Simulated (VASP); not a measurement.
# WSeS in VASP: a series of runs

Runs on WSeS. Level: PBE+D3(BJ). Tasks: single point.

Everything below comes from runs of VASP 6.6.1. Logs are shortened: lines on timing, memory, paths and dates and some standing lists are left out, and cuts for length are marked.

## (1) The cell of the first run

The cell holds a slab with vacuum, 6 atoms: a = 3.222 Å, b = 3.222 Å, c = 24.022 Å, α = 90.00°, β = 90.00°, γ = 120.00°.

## (2) Single point, PBE+D3(BJ)

Input file INCAR:

```
PREC     = Accurate       # precision mode
ENCUT    = 400            # plane-wave cutoff, eV
EDIFF    = 1E-6           # SCF threshold, eV
ISMEAR   = 0              # smearing method
SIGMA    = 0.05           # smearing width, eV
LREAL    = False          # projectors in reciprocal space
LASPH    = True           # aspherical terms in the spheres
NELM     = 120            # most SCF steps
ALGO     = Normal         # electronic algorithm
ISIF     = 2              # what is computed and relaxed
LWAVE    = False          # write WAVECAR
LCHARG   = True           # write CHGCAR
LDIPOL   = True         
IDIPOL   = 3            
DIPOL    = 0.5 0.5 0.391
GGA      = PE             # functional
IVDW     = 12             # dispersion correction
LELF     = True           # ELF
LVHAR    = True         
LVACPOTAV= True         
NBANDS   = 35             # bands
GGA_COMPAT= False        
NELMDL   = -8
```

Input file KPOINTS:

```
Automatic mesh
0
Gamma
  9 9 1
```

Input file POSCAR:

```
WSeS
1.0
    3.2215140544      0.0000000000      0.0000000000
   -1.6107570272      2.7899130098      0.0000000000
    0.0000000000      0.0000000000     24.0220193920
W S Se
2 2 2
Direct
    0.0000000000      0.0000000000      0.2588655007
    0.6666666667      1.3333333333      0.5286600417
    0.3333333333      0.6666666667      0.3230789872
    0.3333333333      0.6666666667      0.5928735282
    0.3333333333      0.6666666667      0.1873281312
    0.3333333333      0.6666666667      0.4571226722
```

Potentials or basis: VASP PAW PBE potentials, release 64 (W_sv, S, Se).

Command:

```bash
> cat potpaw_PBE.64/W_sv/POTCAR potpaw_PBE.64/S/POTCAR potpaw_PBE.64/Se/POTCAR > POTCAR
> mpirun -np 1 vasp_std > vasp.out
```

OUTCAR:

```text
PREC = Accurate
   ENCUT = 400
   EDIFF = 1E-6
   ISMEAR = 0
   LREAL = False
   LASPH = True
   NELM = 120
   ISIF = 2
   GGA = PE
   IVDW = 12
   NELMDL = -8
 IVDW          = 12

 ion  position               nearest neighbor table
   1  0.000  0.000  0.259-   3 2.42   3 2.42   3 2.42   5 2.53   5 2.53   5 2.53
   2  0.667  0.333  0.529-   4 2.42   4 2.42   4 2.42   6 2.53   6 2.53   6 2.53
   3  0.333  0.667  0.323-   1 2.42   1 2.42   1 2.42
   4  0.333  0.667  0.593-   2 2.42   2 2.42   2 2.42
   5  0.333  0.667  0.187-   1 2.53   1 2.53   1 2.53
   6  0.333  0.667  0.457-   2 2.53   2 2.53   2 2.53

  LATTYP: Found a hexagonal cell.
 ALAT       =     3.2215140544
 C/A-ratio  =     7.4567482824

  Lattice vectors:

 A1 = (   3.2215140544,   0.0000000000,   0.0000000000)
 A2 = (  -1.6107570272,   2.7899130098,   0.0000000000)
 A3 = (   0.0000000000,   0.0000000000,  24.0220193920)

Analysis of symmetry for initial positions (statically):
=====================================================================
 Subroutine PRICEL returns:
 Original cell was already a primitive cell.

 Routine SETGRP: Setting up the symmetry group for a
 hexagonal supercell.

 Subroutine GETGRP returns: Found  6 space group operations
 (whereof  6 operations were pure point group operations)
 out of a pool of 24 trial point group operations.

The static configuration has the point symmetry C_3v.

Analysis of symmetry for dynamics (positions and initial velocities):
=====================================================================
 Subroutine PRICEL returns:
 Original cell was already a primitive cell.

 Routine SETGRP: Setting up the symmetry group for a
 hexagonal supercell.

 Subroutine GETGRP returns: Found  6 space group operations
 (whereof  6 operations were pure point group operations)
 out of a pool of 24 trial point group operations.

The dynamic configuration has the point symmetry C_3v.

 Subroutine INISYM returns: Found  6 space group operations
 (whereof  6 operations are pure point group operations),
 and found     1 'primitive' translations

----------------------------------------------------------------------------------------

                                     Primitive cell

  volume of cell :     215.9038

  direct lattice vectors                    reciprocal lattice vectors
     3.221514054  0.000000000  0.000000000     0.310413049  0.179217057  0.000000000
    -1.610757027  2.789913010  0.000000000     0.000000000  0.358434115  0.000000000
     0.000000000  0.000000000 24.022019392     0.000000000  0.000000000  0.041628474

  length of vectors
     3.221514054  3.221514054 24.022019392     0.358434115  0.358434115  0.041628474

  position of ions in fractional coordinates (direct lattice)
     0.000000000  0.000000000  0.258865501
     0.666666667  0.333333333  0.528660042
     0.333333333  0.666666667  0.323078987
     0.333333333  0.666666667  0.592873528
     0.333333333  0.666666667  0.187328131
     0.333333333  0.666666667  0.457122672

  ion indices of the primitive-cell ions
   primitive index   ion index
                 1           1
                 2           2
                 3           3
                 4           4
                 5           5
                 6           6

----------------------------------------------------------------------------------------

 KPOINTS: Automatic mesh

Automatic generation of k-mesh.
 Grid dimensions read from file:
 generate k-points for:    9    9    1

 Generating k-lattice:

  Cartesian coordinates                     Fractional coordinates (reciprocal lattice)
     0.034490339  0.019913006  0.000000000     0.111111111 -0.000000000  0.000000000
     0.000000000  0.039826013  0.000000000     0.000000000  0.111111111  0.000000000
     0.000000000  0.000000000  0.041628474     0.000000000  0.000000000  1.000000000

  Length of vectors
     0.039826013  0.039826013  0.041628474

  Shift w.r.t. Gamma in fractional coordinates (k-lattice)
     0.000000000  0.000000000  0.000000000

 Subroutine IBZKPT returns following result:
 ===========================================

 Found     12 irreducible k-points:

 Following reciprocal coordinates:
            Coordinates               Weight
  0.000000  0.000000  0.000000      1.000000
  0.111111 -0.000000  0.000000      6.000000
  0.222222  0.000000  0.000000      6.000000
  0.333333 -0.000000  0.000000      6.000000
  0.444444  0.000000  0.000000      6.000000
  0.111111  0.111111  0.000000      6.000000
  0.222222  0.111111  0.000000     12.000000
  0.333333  0.111111  0.000000     12.000000
  0.444444  0.111111  0.000000      6.000000
  0.222222  0.222222  0.000000      6.000000
  0.333333  0.222222  0.000000     12.000000
  0.333333  0.333333  0.000000      2.000000
   k-points           NKPTS =     12   k-points in BZ     NKDIM =     12   number of bands    NBANDS=     35
   number of dos      NEDOS =    301   number of ions     NIONS =      6
   total plane-waves  NPLWV =  92160
   dimension x,y,z NGX =    24 NGY =   24 NGZ =  160
   dimension x,y,z NGXF=    48 NGYF=   48 NGZF=  320
   ions per type =               2   2   2
   NGX,Y,Z   is equivalent  to a cutoff of  12.39, 12.39, 11.07 a.u.
   NGXF,Y,Z  is equivalent  to a cutoff of  24.77, 24.77, 22.15 a.u.
 SYSTEM =  unknown system
   PREC   = accura    normal or accurate (medium, high low for compatibility)
   ISTART =      0    job   : 0-new  1-cont  2-samecut
   ICHARG =      2    charge: 1-file 2-atom 10-const
   ISPIN  =      1    spin polarized calculation?
   LNONCOLLINEAR =      F non collinear calculations
   LSORBIT =      F    spin-orbit coupling
   LASPH  =      T    aspherical Exc in radial PAW
   ENCUT  =  400.0 eV  29.40 Ry    5.42 a.u.   5.25  5.25 39.17*2*pi/ulx,y,z
   NELM   =    120;   NELMIN=  2; NELMDL= -8     # of ELM steps
   EDIFF  = 0.1E-05   stopping-criterion for ELM
   LREAL  =      F    real-space projection
   EDIFFG = 0.1E-04   stopping-criterion for IOM
   NSW    =      0    number of steps for IOM
   IBRION =     -1    ionic relax: 0-MD 1-quasi-New 2-CG
   NFREE  =      0    steps in history (QN), initial steepest desc. (CG)
   ISIF   =      2    stress and relaxation
   ISYM   =      2    0-nonsym 1-usesym 2-fastsym
   POTIM  = 0.5000    time-step for ionic-motion
   TEBEG  =    0.0;   TEEND  =   0.0 temperature during run
   PSTRESS=    0.0 pullay stress
   NELECT =      52.0000    total number of electrons
   NUPDOWN=      -1.0000    fix difference up-down
   EMIN   =  10.00;   EMAX   =-10.00  energy-range for DOS
   EFERMI =   0.00;   METHOD = LEGACY
   ISMEAR =     0;   SIGMA  =   0.05  broadening in eV -4-tet -1-fermi 0-gaus
   EFERMI_NEDOS =   21; number of points for ismear=-14 and -15
   IALGO  =     38    algorithm
   IMIX   =      4    mixing-type and parameters
     AMIX     =   0.40;   BMIX     =  1.00
     AMIX_MAG =   1.60;   BMIX_MAG =  1.00
  volume/ion in A,a.u.               =      35.98       242.83
  Fermi-wavevector in a.u.,A,eV,Ry     =   1.018566  1.924811 14.115730  1.037477
  Thomas-Fermi vector in A             =   2.152031
   LORBIT       =      0    0 simple, 1 ext, 2 COOP (PROOUT), +10 PAW based schemes
   GGA     = PE    functional components
   LHFCALC =     F    Hartree Fock is set to
   AEXX    =    0.0000 exact exchange contribution
   IVDW    =    12    specifies the selected vdW correction
   LEPSILON=     F    determine dielectric tensor
   LRPA    =     F    only Hartree local field effects (RPA)
 non-spin polarized calculation
 Gauss-broadening in eV      SIGMA  =   0.05
  energy-cutoff  :      400.00
  volume of cell :      215.90
 maximum number of plane-waves:      3945
 NGX is ok and might be reduce to    24
   NGX = 11   NGY = 11   NGZ = 79

 dipolmoment           0.000000      0.000000     -0.000026 electrons x Angstroem

 number of electron      52.0000002 magnetization

 dipolmoment           0.000000      0.000000      0.065802 electrons x Angstroem

 Free energy of the ion-electron system (eV)
  ---------------------------------------------------
  ext. energy  EPLUGINS =         0.00000000
  ---------------------------------------------------
  free energy    TOTEN  =       -45.07285408 eV

  energy without entropy =      -45.07285408  energy(sigma->0) =      -45.07285408

 E-fermi :   1.5787     XC(G=0):  -6.1724

 val. band max:        1.2028691914   @ k =   0.0000   0.0000   0.0000
 cond. band min:       2.3177474341   @ k =   0.3333   0.3333   0.0000
 fundamental gap:      1.1148782427
 Fermi energy:         1.5787082367

 k-point     1 :       0.0000    0.0000    0.0000
  band No.  band energies     occupation
      1     -73.4830      2.00000
      2     -72.8587      2.00000
      3     -37.7394      2.00000
      4     -37.5741      2.00000
      5     -37.5741      2.00000
      6     -37.1118      2.00000
[... 27 lines left out ...]
     34       4.3457      0.00000
     35       4.9655      0.00000

 k-point     2 :       0.1111   -0.0000    0.0000
  band No.  band energies     occupation
      1     -73.4813      2.00000
      2     -72.8571      2.00000
      3     -37.7330      2.00000
      4     -37.6087      2.00000
      5     -37.5822      2.00000
      6     -37.1055      2.00000
[... 27 lines left out ...]
     34       4.4824      0.00000
     35       5.3328      0.00000

 k-point     3 :       0.2222    0.0000    0.0000
  band No.  band energies     occupation
      1     -73.4772      2.00000
      2     -72.8530      2.00000
      3     -37.7169      2.00000
      4     -37.6953      2.00000
      5     -37.6026      2.00000
      6     -37.0894      2.00000
[... 27 lines left out ...]
     34       5.0894      0.00000
     35       6.0301      0.00000
[... 267 lines left out ...]
 k-point    11 :       0.3333    0.2222    0.0000
  band No.  band energies     occupation
      1     -73.4681      2.00000
      2     -72.8438      2.00000
      3     -37.8202      2.00000
      4     -37.7107      2.00000
      5     -37.6812      2.00000
      6     -37.1972      2.00000
[... 27 lines left out ...]
     34       6.0747      0.00000
     35       6.3524      0.00000

 k-point    12 :       0.3333    0.3333    0.0000
  band No.  band energies     occupation
      1     -73.4672      2.00000
      2     -72.8430      2.00000
      3     -37.7902      2.00000
      4     -37.7618      2.00000
      5     -37.6780      2.00000
      6     -37.1672      2.00000
[... 27 lines left out ...]
     34       6.5707      0.00000
     35       6.5874      0.00000

------------------------ aborting loop because EDIFF is reached ----------------------------------------

 Edisp (eV)   -2.26808

 E8    (eV) :    -1.0143

  FORCE on cell =-STRESS in cart. coord.  units (eV):
  Direction    XX          YY          ZZ          XY          YZ          ZX
  --------------------------------------------------------------------------------------
  -------------------------------------------------------------------------------------
  Total      -0.14546    -0.14546     0.94199    -0.00000     0.00000    -0.00000
  in kB      -1.07941    -1.07941     6.99035    -0.00000     0.00000    -0.00000
  external pressure =        1.61 kB  Pullay stress =        0.00 kB

 VOLUME and BASIS-vectors are now :
 -----------------------------------------------------------------------------
  energy-cutoff  :      400.00
  volume of cell :      215.90
      direct lattice vectors                 reciprocal lattice vectors
     3.221514054  0.000000000  0.000000000     0.310413049  0.179217057  0.000000000
    -1.610757027  2.789913010  0.000000000     0.000000000  0.358434115  0.000000000
     0.000000000  0.000000000 24.022019392     0.000000000  0.000000000  0.041628474

 POSITION                                       TOTAL-FORCE (eV/Angst)
 -----------------------------------------------------------------------------------
      0.00000      0.00000      6.21847        -0.000000      0.000000      0.053647
      1.61076      0.92997     12.69948         0.000000     -0.000000      0.069071
     -0.00000      1.85994      7.76101        -0.000000      0.000000     -0.274871
     -0.00000      1.85994     14.24202         0.000000     -0.000000      0.001574
     -0.00000      1.85994      4.50000         0.000000     -0.000000     -0.041542
     -0.00000      1.85994     10.98101        -0.000000     -0.000000      0.192121
 -----------------------------------------------------------------------------------
    total drift:                               -0.000000     -0.000000     -0.000209

  FREE ENERGIE OF THE ION-ELECTRON SYSTEM (eV)
  ---------------------------------------------------
  free  energy   TOTEN  =       -47.3409292678 eV

  energy  without entropy=      -47.3409292678  energy(sigma->0) =      -47.34092927

 vacuum level on the upper side and lower side of the slab         6.869         5.545
```

Wall time 3.5 min (1 thread of Intel Xeon 8259CL, shared host); peak memory 0.33 GiB.

Results:

- Free energy: -47.3409 eV
- Largest force: 0.275 eV/Å
- Band gap on the k mesh: 1.11 eV (least direct gap 1.19 eV)
- Dispersion energy per atom: -0.378 eV

Forces in eV/Å, atoms in the order of the input:
```
W    0.000  0.000  0.054
W    0.000  0.000  0.069
S    0.000  0.000 -0.275
S    0.000  0.000  0.002
Se   0.000  0.000 -0.042
Se   0.000  0.000  0.192
```

Caveat: spin-orbit coupling is left out, which moves the levels of the heavy elements.

## (3) Single point, PBE+D3(BJ) (layers slid over each other)

Changes to INCAR since step 2:

```diff
@@ -11,3 +11,3 @@
 LWAVE    = False          # write WAVECAR
-LCHARG   = True           # write CHGCAR
+LCHARG   = False          # write CHGCAR
 LDIPOL   = True         
@@ -17,5 +17,2 @@
 IVDW     = 12             # dispersion correction
-LELF     = True           # ELF
-LVHAR    = True         
-LVACPOTAV= True         
 NBANDS   = 35             # bands
```

KPOINTS is that of step 2.

Input file POSCAR:

```
WSeS
1.0
    3.2215140544      0.0000000000      0.0000000000
   -1.6107570272      2.7899130098      0.0000000000
    0.0000000000      0.0000000000     24.0220193920
W S Se
2 2 2
Direct
    0.0000000000      0.0000000000      0.2588655007
    1.0000000000      2.0000000000      0.5286600417
    0.3333333333      0.6666666667      0.3230789872
    0.6666666667      1.3333333333      0.5928735282
    0.3333333333      0.6666666667      0.1873281312
    0.6666666667      1.3333333333      0.4571226722
```

Potentials or basis: VASP PAW PBE potentials, release 64 (W_sv, S, Se).

Command:

```bash
> cat potpaw_PBE.64/W_sv/POTCAR potpaw_PBE.64/S/POTCAR potpaw_PBE.64/Se/POTCAR > POTCAR
> mpirun -np 1 vasp_std > vasp.out
```

It took 3.7 min on 1 thread of Intel Xeon 8259CL, shared host; peak memory 0.32 GiB.

It converged, with:

```
Free energy                : -47.4402 eV
Largest force              : 0.099 eV/Å
Band gap on the k mesh     : 1.18 eV (least direct gap 1.19 eV)
Dispersion energy per atom : -0.378 eV
```

Forces on the atoms (eV/Å):
```
W    0.000  0.000  0.099
W    0.000  0.000 -0.012
S    0.000  0.000 -0.004
S    0.000  0.000  0.002
Se   0.000  0.000 -0.037
Se   0.000  0.000 -0.048
```

Levels at points of the mesh, in eV from the valence-band top:
| k point | band 24 | band 25 | band 26 | band 27 | band 28 | band 29 |
| --- | --- | --- | --- | --- | --- | --- |
| (0.00, 0.00, 0.00) | -1.23 | -0.66 | 0.00 | 2.32 | 2.32 | 2.59 |

Caveat: the cell differs from its parent crystal (layers slid over each other); spin-orbit coupling is left out, which moves the levels of the heavy elements.

## (4) Single point, PBE+D3(BJ) (layers slid over each other)

Input file INCAR:

```
  ALGO = Normal
  DIPOL = 0.5 0.5 0.391
  EDIFF = 1E-6
  ENCUT = 400
  GGA = PE
  GGA_COMPAT = False
  IDIPOL = 3
  ISIF = 2
  ISMEAR = 0
  IVDW = 12
  LASPH = True
  LCHARG = False
  LDIPOL = True
  LREAL = False
  LWAVE = False
  NBANDS = 35
  NELM = 120
  NELMDL = -8
  PREC = Accurate
  SIGMA = 0.05
```

Input file KPOINTS:

```
k-points
0
Gamma
  9 9 1
```

Input file POSCAR:

```
WSeS
1.0
    3.2215140544      0.0000000000      0.0000000000
   -1.6107570272      2.7899130098      0.0000000000
    0.0000000000      0.0000000000     24.0220193920
W S Se
2 2 2
Direct
    0.0000000000      0.0000000000      0.2588655007
    1.3333333333      1.6666666667      0.5286600417
    0.3333333333      0.6666666667      0.3230789872
    1.0000000000      1.0000000000      0.5928735282
    0.3333333333      0.6666666667      0.1873281312
    1.0000000000      1.0000000000      0.4571226722
```

Command:

```bash
> cat potpaw_PBE.64/W_sv/POTCAR potpaw_PBE.64/S/POTCAR potpaw_PBE.64/Se/POTCAR > POTCAR
> mpirun -np 1 vasp_std > vasp.out
```

It took 3.6 min on 1 thread of Intel Xeon 8259CL, shared host; peak memory 0.33 GiB.

The run converged. Its results:

| Quantity | Value |
| --- | --- |
| Free energy | -47.4593 eV |
| Largest force | 0.099 eV/Å |
| Band gap on the k mesh | 1.17 eV (least direct gap 1.18 eV) |
| Dispersion energy per atom | -0.378 eV |

Forces on the atoms (eV/Å):
```
W    0.000  0.000  0.078
W    0.000  0.000  0.007
S    0.000  0.000  0.047
S    0.000  0.000 -0.003
Se   0.000  0.000 -0.030
Se   0.000  0.000 -0.099
```

Levels at points of the mesh, in eV from the valence-band top:
| k point | band 24 | band 25 | band 26 | band 27 | band 28 | band 29 |
| --- | --- | --- | --- | --- | --- | --- |
| (0.00, 0.00, 0.00) | -1.22 | -0.66 | 0.00 | 2.31 | 2.31 | 2.58 |

Caveat: the cell differs from its parent crystal (layers slid over each other); spin-orbit coupling is left out, which moves the levels of the heavy elements.

## (5) Single point, PBE+D3(BJ)

Input file INCAR:

```
SYSTEM = WSeS
PREC = Accurate
ENCUT = 400
EDIFF = 1E-6
ISMEAR = 0
SIGMA = 0.05
LREAL = .FALSE.
LASPH = .TRUE.
NELM = 120
ALGO = Normal
ISIF = 2
LWAVE = .FALSE.
LCHARG = .FALSE.
LDIPOL = .TRUE.
IDIPOL = 3
DIPOL = 0.5 0.5 0.391
GGA = PE
IVDW = 12
NBANDS = 35
GGA_COMPAT = .FALSE.
NELMDL = -8
```

Input file KPOINTS:

```
Automatic mesh
0
G
  9 9 1
  0 0 0
```

POSCAR is that of step 4.

Command:

```bash
> cat potpaw_PBE.64/W_sv/POTCAR potpaw_PBE.64/S/POTCAR potpaw_PBE.64/Se/POTCAR > POTCAR
> mpirun -np 1 vasp_std > vasp.out
```

Wall time 3.6 min (1 thread of Intel Xeon 8259CL, shared host); peak memory 0.33 GiB.

The run converged. Its results:

```yaml
Free_energy: -47.4593 eV
Largest_force: 0.099 eV/Å
Band_gap_on_the_k_mesh: 1.17 eV (least direct gap 1.18 eV)
Dispersion_energy_per_atom: -0.378 eV
```

Forces in eV/Å, atoms in the order of the input:
```
W    0.000  0.000  0.078
W    0.000  0.000  0.007
S    0.000  0.000  0.047
S    0.000  0.000 -0.003
Se   0.000  0.000 -0.030
Se   0.000  0.000 -0.099
```

Levels at points of the mesh, in eV from the valence-band top:
```tsv
k point	band 22	band 23	band 24	band 25	band 26	band 27	band 28	band 29	band 30	band 31
(0.00, 0.00, 0.00)	-1.86	-1.22	-1.22	-0.66	0.00	2.31	2.31	2.58	2.58	2.97
```

Caveat: spin-orbit coupling is left out, which moves the levels of the heavy elements.

## (6) The runs side by side

```tsv
cell	gap on the mesh (eV)	largest force (eV/Å)
as given, atomic positions A	1.11	0.27
as given, atomic positions B	1.18	0.10
as given, atomic positions C	1.17	0.10
```

Alike in all rows: task single point; level PBE+D3(BJ); potentials or basis VASP PAW PBE potentials, release 64 (W_sv, S, Se); no spin polarisation; k mesh 9 × 9 × 1; cutoff (eV) 400; smearing gaussian 0.05 eV.

Caveats: spin-orbit coupling is left out, which moves the levels of the heavy elements.

Total energies depend on the potentials used, so only differences within one code and one set of settings carry meaning.
